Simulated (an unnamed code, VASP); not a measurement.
**MnS in VASP and in the unnamed code**

POSCAR

```
MnS
1.0
    3.9535769233      0.0000000000      0.0000000000
   -1.9767884617      3.4238980514      0.0000000000
    0.0000000000      0.0000000000      6.3425288600
Mn S
2 2
Direct
    0.6666666667      0.3333333333      0.4988446700
    0.3333333333      0.6666666667      0.9988446700
    0.3333333333      0.6666666667      0.6261543000
    0.6666666667      0.3333333333      0.1261543000
```

Contents of INCAR.step1:

```
SYSTEM = MnS
  PREC = Accurate
  ENCUT = 400
  EDIFF = 1E-5
  ISMEAR = -1
  SIGMA = 0.05
  LREAL = .False.
  LASPH = .True.
  NELM = 200
  ALGO = Normal
  ISIF = 2
  LWAVE = .True.
  ISPIN = 2
  MAGMOM = 4 4 0 0
  LORBIT = 11
  LMAXMIX = 4
  NBANDS = 31
  GGA = PE
  GGA_COMPAT = .False.
```

File INCAR.step2:

```
SYSTEM = MnS
  PREC = Accurate
  ENCUT = 400
  EDIFF = 1E-6
  ISMEAR = -1
  SIGMA = 0.05
  LREAL = .False.
  LASPH = .True.
  NELM = 200
  ALGO = Normal
  ISIF = 2
  LWAVE = .False.
  LCHARG = .True.
  ISPIN = 2
  MAGMOM = 4 4 0 0
  LORBIT = 11
  LMAXMIX = 4
  GGA = PE
  LHFCALC = .True.
  AEXX = 0.25
  PRECFOCK = Normal
  LELF = .True.
  LVHAR = .True.
  NBANDS = 31
  ISTART = 1
  GGA_COMPAT = .False.
```

KPOINTS

```
Automatic mesh
0
Gamma
  4 4 2
  0 0 0
```

input

```
crystal:
  lattice:
    - [3.9535769233, 0.0, 0.0]
    - [-1.9767884617, 3.4238980514, 0.0]
    - [0.0, 0.0, 6.34252886]
  atoms:
    - { symbol: Mn, position: [0.6666666667, 0.3333333333, 0.49884467], spin: 4.0 }
    - { symbol: Mn, position: [0.3333333333, 0.6666666667, 0.99884467], spin: 4.0 }
    - { symbol: S, position: [0.3333333333, 0.6666666667, 0.6261543] }
    - { symbol: S, position: [0.6666666667, 0.3333333333, 0.1261543] }
hamiltonian:
  xc: pbe0
  pseudopotentials: { kind: paw }
magnetization:
  spin_polarized: true
kpoints:
  mp_grid: { grid: [4, 4, 2] }
scf:
  occupations: { method: fermi_dirac, width: 0.05 }
output:
  forces: true
  stress: true
  eigenvalues: true
```

Alike in both runs: task single point; functional PBE0; k mesh 4 × 4 × 2; occupations fermi-dirac, width 0.05 eV; collinear spin.

|  | VASP | unnamed code |
| --- | --- | --- |
| version | VASP 6.6.1 | unnamed code |
| potentials or method | VASP PAW PBE potentials, release 64 (Mn_pv, S) | unnamed-code PAW |
| plane-wave cutoff (eV) | 400 | 420 |
| valence electrons in the cell | 38 | 42 |

The unnamed code gave:

```
gap on the k mesh at the Fermi level (eV)                     : 2.73
least direct gap on the mesh (eV)                             : 2.96
pressure (GPa)                                                : 4.8
traceless stress, the component that is largest in VASP (GPa) : 1.81
rms of the force components (eV/Å)                            : 0.193
net moment per atom (μB)                                      : 2.50
size of the moment on the site where the two differ most (μB) : 4.31
```

What did VASP give for the same quantities?

gap on the k mesh at the Fermi level (eV): 2.76; least direct gap on the mesh (eV): 3.01; pressure (GPa): 4.3; traceless stress, the component that is largest in VASP (GPa): 1.81; rms of the force components (eV/Å): 0.192; net moment per atom (μB): 2.50; size of the moment on the site where the two differ most (μB): 4.52.

Site moments also hang on the region over which each program counts them. Atom by atom the forces differ by 0.001 eV/Å (rms over components). VASP's potentials hold 38 valence electrons a cell and the unnamed code's 42, so a difference there can come from the potentials and not from the codes.

The k mesh is coarse, so the values compare programs but aren't converged. Noted on the unnamed code's run: the magnetic or orbital state may not be the lowest.

Cost of the runs:

- unnamed code: 11 s of wall time on 1 NVIDIA H100 GPU, with 2 threads of an AMD EPYC 7R13 (Zen 3).

Each run was timed once on a shared host, so it is rough. A time includes anything else that the run computed. The unnamed code was a development build. These times show the scale of the cost.
